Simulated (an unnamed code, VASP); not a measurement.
**C in VASP and in the unnamed code**

File INCAR:

```
SYSTEM = C
PREC = Accurate
ENCUT = 600
EDIFF = 1E-6
ISMEAR = 0
SIGMA = 0.1
LREAL = .FALSE.
LASPH = .TRUE.
NELM = 60
ALGO = Normal
ISIF = 3
LWAVE = .FALSE.
LCHARG = .FALSE.
GGA = PE
IBRION = 2
NSW = 90
EDIFFG = -0.04
```

File KPOINTS:

```
Automatic mesh
0
G
  8 8 8
  0 0 0
```

File POSCAR:

```
C
1.0
   -1.4461555100      1.4461555100      2.9533589800
    1.4461555100     -1.4461555100      2.9533589800
    1.4461555100      1.4461555100     -2.9533589800
C
4
Direct
    0.3118297000      0.8118297000      0.1236594100
    0.6881703000      0.1881703000      0.8763405900
    0.8118297000      0.6881703000      0.5000000000
    0.1881703000      0.3118297000      0.5000000000
```

Input for the unnamed code:

```yaml
crystal:
  lattice:
    - [-1.44615551, 1.44615551, 2.95335898]
    - [1.44615551, -1.44615551, 2.95335898]
    - [1.44615551, 1.44615551, -2.95335898]
  atoms:
    - { symbol: C, position: [0.3118297, 0.8118297, 0.12365941] }
    - { symbol: C, position: [0.6881703, 0.1881703, 0.87634059] }
    - { symbol: C, position: [0.8118297, 0.6881703, 0.5] }
    - { symbol: C, position: [0.1881703, 0.3118297, 0.5] }
basis:
  ecutwfc: 420
kpoints:
  mp_grid: { grid: [8, 8, 8] }
hamiltonian:
  xc: pbe
scf:
  occupations: { method: gaussian, width: 0.1 }
  lower_state_search: "off"
output:
  forces: true
  stress: true
  eigenvalues: true
relax:
  adjacent_minimum: "off"
  f_tol: 0.04
  max_steps: 70
  cell: { stress_tol: 0.4 }
```

Alike in both runs: task relaxation of cell and atoms; functional PBE; k mesh 8 × 8 × 8; occupations gaussian, width 0.1 eV; no spin polarisation.

|  | VASP | unnamed code |
| --- | --- | --- |
| version | VASP 6.6.1 | unnamed code |
| potentials or method | VASP PAW PBE potentials, release 64 (C), cutoff 600 eV | scalar-relativistic, plane waves, PAW |
| valence electrons in the cell | 16 | 16 |

The unnamed code gave:

- gap on the k mesh at the Fermi level, each at its own relaxed structure (eV): none
- relaxed volume (Å³/atom): 10.68
- relaxed cell length with the largest relative difference (Å): 4.669

Question: Which values does VASP return?

Answer: gap on the k mesh at the Fermi level, each at its own relaxed structure (eV): none; relaxed volume (Å³/atom): 9.31; relaxed cell length with the largest relative difference (Å): 4.224.

A gap of «none» marks a metal or a gap that the smearing closes. One of these differences is far larger than is usual between the two programs; its cause wasn't traced.

The k mesh is coarse, so the values compare programs but aren't converged. Noted on VASP's run: the volume moved by over 15 %.

Run times:

|  | VASP | unnamed code |
| --- | --- | --- |
| wall time | not given | 75 s |
| run on | 1 core | 1 thread |
| processor | Intel Xeon 6975P-C (Granite Rapids) | Intel Xeon at 2.5 GHz (Skylake/Cascade Lake) |
| launch command | `mpirun -np 1 vasp_std > vasp.out` | `dft run input.yaml --threads 1 --pin off --max-ram 2560MiB --backend cpu --events-out ev --progress --plain --runs-dir out` |

Each run was timed once on a host shared with other jobs, which can slow it. The unnamed code's time covers its whole relaxation, of 22 steps. The unnamed code was a development build.
